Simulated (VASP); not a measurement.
# CoH (Fm-3m) in VASP: single point with PBE+D3(BJ)

Aim: the single point of CoH with PBE+D3(BJ).

Program: VASP 6.6.1. These are calculated values, not measurements. Logs are shortened: lines on timing, memory, paths and dates and some standing lists are left out, and cuts for length are marked.

### 1 The cell of the first run

Symmetry: Fm-3m, No. 225, cubic system. Conventional cell: a = 3.661 Å, b = 3.661 Å, c = 3.661 Å, α = 90.00°, β = 90.00°, γ = 90.00°. Co (site symmetry m-3m) has 6 H at 1.83 Å within 2.4 Å. H (site symmetry m-3m) has 6 Co at 1.83 Å within 2.4 Å.

### 2 Single point, PBE+D3(BJ), collinear spin, ferromagnetic start

INCAR

```
SYSTEM = CoH
PREC = Accurate
ENCUT = 520
EDIFF = 1E-7
ISMEAR = 0
SIGMA = 0.1
LREAL = .FALSE.
LASPH = .TRUE.
NELM = 150
ALGO = Normal
ISIF = 2
LWAVE = .FALSE.
LCHARG = .FALSE.
ISPIN = 2
MAGMOM = 1.27 0
LORBIT = 11
LMAXMIX = 4
GGA = PE
IVDW = 12
NBANDS = 16
```

KPOINTS

```
regular mesh
0
G
  26 26 26
  0 0 0
```

POSCAR

```
CoH
1.0
    0.0000000000      1.8303520409      1.8303520409
    1.8303520409      0.0000000000      1.8303520409
    1.8303520409      1.8303520409      0.0000000000
Co H
1 1
Direct
    0.0000000000      0.0000000000      0.0000000000
    0.5000000000      0.5000000000      0.5000000000
```

Potentials or basis: VASP PAW PBE potentials, release 64 (Co, H).

Started as:

```
> cat potpaw_PBE.64/Co/POTCAR potpaw_PBE.64/H/POTCAR > POTCAR
> mpirun -np 1 vasp_std > vasp.out
```

OUTCAR:

```text
SYSTEM = CoH
   PREC = Accurate
   ENCUT = 520
   EDIFF = 1E-7
   ISMEAR = 0
   LREAL = .FALSE.
   LASPH = .TRUE.
   NELM = 150
   ISIF = 2
   ISPIN = 2
   LORBIT = 11
   GGA = PE
   IVDW = 12
 IVDW          = 12

 ion  position               nearest neighbor table
   1  0.000  0.000  0.000-   2 1.83   2 1.83   2 1.83   2 1.83   2 1.83   2 1.83
   2  0.500  0.500  0.500-   1 1.83   1 1.83   1 1.83   1 1.83   1 1.83   1 1.83

  LATTYP: Found a face centered cubic cell.
 ALAT       =     3.6607040818

  Lattice vectors:

 A1 = (   0.0000000000,   1.8303520409,   1.8303520409)
 A2 = (   1.8303520409,   0.0000000000,   1.8303520409)
 A3 = (   1.8303520409,   1.8303520409,   0.0000000000)

Analysis of symmetry for initial positions (statically):
=====================================================================
 Subroutine PRICEL returns:
 Original cell was already a primitive cell.

 Routine SETGRP: Setting up the symmetry group for a
 face centered cubic supercell.

 Subroutine GETGRP returns: Found 48 space group operations
 (whereof 48 operations were pure point group operations)
 out of a pool of 48 trial point group operations.

The static configuration has the point symmetry O_h .

Analysis of symmetry for dynamics (positions and initial velocities):
=====================================================================
 Subroutine PRICEL returns:
 Original cell was already a primitive cell.

 Routine SETGRP: Setting up the symmetry group for a
 face centered cubic supercell.

 Subroutine GETGRP returns: Found 48 space group operations
 (whereof 48 operations were pure point group operations)
 out of a pool of 48 trial point group operations.

The dynamic configuration has the point symmetry O_h .

Analysis of structural, dynamic, and magnetic symmetry:
=====================================================================
 Subroutine PRICEL returns:
 Original cell was already a primitive cell.

 Routine SETGRP: Setting up the symmetry group for a
 face centered cubic supercell.

 Subroutine GETGRP returns: Found 48 space group operations
 (whereof 48 operations were pure point group operations)
 out of a pool of 48 trial point group operations.

The overall configuration has the point symmetry O_h .

 Subroutine INISYM returns: Found 48 space group operations
 (whereof 48 operations are pure point group operations),
 and found     1 'primitive' translations

----------------------------------------------------------------------------------------

                                     Primitive cell

[... 116 lines left out ...]
   LHFCALC =     F    Hartree Fock is set to
   AEXX    =    0.0000 exact exchange contribution
   IVDW    =    12    specifies the selected vdW correction
   LEPSILON=     F    determine dielectric tensor
   LRPA    =     F    only Hartree local field effects (RPA)
 spin polarized calculation
 Gauss-broadening in eV      SIGMA  =   0.10
  energy-cutoff  :      520.00
  volume of cell :       12.26
 maximum number of plane-waves:       342
   NGX =  9   NGY =  9   NGZ =  9

 number of electron      10.0000000 magnetization       1.2700000

 number of electron       9.9999993 magnetization       1.1492288

 Free energy of the ion-electron system (eV)
  ---------------------------------------------------
  ext. energy  EPLUGINS =         0.00000000
  ---------------------------------------------------
  free energy    TOTEN  =       -10.37129365 eV

  energy without entropy =      -10.36527188  energy(sigma->0) =      -10.36828277

 E-fermi :  10.5815     XC(G=0): -13.5135

 val. band max:       10.5807450928   @ k =   0.4615   0.3462   0.0000
 cond. band min:      10.5816636094   @ k =   0.3077   0.2308   0.0385
 fundamental gap:      0.0009185166
 Fermi energy:        10.5814528149

 spin component 1

 k-point     1 :       0.0000    0.0000    0.0000
  band No.  band energies     occupation
      1      -2.0990      1.00000
      2       7.8755      1.00000
      3       7.8755      1.00000
      4       7.8755      1.00000
      5       8.9960      1.00000
      6       8.9960      1.00000
[... 435 lines left out ...]
      5       9.4266      1.00000
      6       9.5344      1.00000
[... 8 lines left out ...]
     15      47.1744      0.00000
     16      48.2714      0.00000

 [... further k-points ...]

 spin component 2

 k-point     1 :       0.0000    0.0000    0.0000
  band No.  band energies     occupation
      1      -2.1238      1.00000
      2       9.1419      1.00000
      3       9.1419      1.00000
      4       9.1419      1.00000
      5      10.0683      1.00000
      6      10.0683      1.00000
[... 435 lines left out ...]
      5      10.7169      0.02767
      6      10.8350      0.00017
[... 8 lines left out ...]
     15      47.7026      0.00000
     16      48.4698      0.00000

 [... further k-points ...]

------------------------ aborting loop because EDIFF is reached ----------------------------------------

 Edisp (eV)   -0.56279

 E8    (eV) :    -0.2180

  FORCE on cell =-STRESS in cart. coord.  units (eV):
  Direction    XX          YY          ZZ          XY          YZ          ZX
  --------------------------------------------------------------------------------------
  -------------------------------------------------------------------------------------
  Total      -0.03374    -0.03374    -0.03374    -0.00000     0.00000     0.00000
  in kB      -4.40784    -4.40784    -4.40784    -0.00000     0.00000     0.00000
  external pressure =       -4.41 kB  Pullay stress =        0.00 kB

 VOLUME and BASIS-vectors are now :
 -----------------------------------------------------------------------------
  energy-cutoff  :      520.00
  volume of cell :       12.26
      direct lattice vectors                 reciprocal lattice vectors
     0.000000000  1.830352041  1.830352041    -0.273171493  0.273171493  0.273171493
     1.830352041  0.000000000  1.830352041     0.273171493 -0.273171493  0.273171493
     1.830352041  1.830352041  0.000000000     0.273171493  0.273171493 -0.273171493

 POSITION                                       TOTAL-FORCE (eV/Angst)
 -----------------------------------------------------------------------------------
      0.00000      0.00000      0.00000         0.000000      0.000000      0.000000
      1.83035      1.83035      1.83035        -0.000000     -0.000000     -0.000000
 -----------------------------------------------------------------------------------
    total drift:                                0.000000     -0.000000     -0.000000

  FREE ENERGIE OF THE ION-ELECTRON SYSTEM (eV)
  ---------------------------------------------------
  free  energy   TOTEN  =       -10.9340869002 eV

  energy  without entropy=      -10.9280651319  energy(sigma->0) =      -10.93107602

 total charge

# of ion       s       p       d       tot
------------------------------------------
    1        0.408   0.559   7.451   8.417
    2        0.514   0.043   0.000   0.556
--------------------------------------------------
tot          0.921   0.602   7.451   8.974

 magnetization (x)

# of ion       s       p       d       tot
------------------------------------------
    1       -0.008  -0.021   1.209   1.180
    2       -0.006  -0.003   0.000  -0.009
--------------------------------------------------
tot         -0.014  -0.024   1.209   1.170
```

stdout:

```text
POSCAR found type information on POSCAR CoH
 POSCAR found :  2 types and       2 ions
 scaLAPACK will be used
 LDA part: xc-table for (Slater+PW92), standard interpolation
 POSCAR, INCAR and KPOINTS ok, starting setup
 FFT: planning ... GRIDC
 FFT: planning ... GRID_SOFT
 FFT: planning ... GRID
 WAVECAR not read
 entering main loop
```

Wall time 3.7 min (1 thread of Intel Xeon Platinum 8259CL at 2.50GHz (Skylake/Cascade Lake), shared host); peak memory 0.27 GiB.

Results:

```yaml
Free_energy: -10.9341 eV
Pressure: -0.4 GPa
Net_moment: 1.15 μB per cell
Site_moments: Co +1.18; H -0.01 μB
Valence_electrons_inside_the_program's_atomic_spheres: Co 8.42; H 0.56
Dispersion_energy_per_atom: -0.281 eV
```
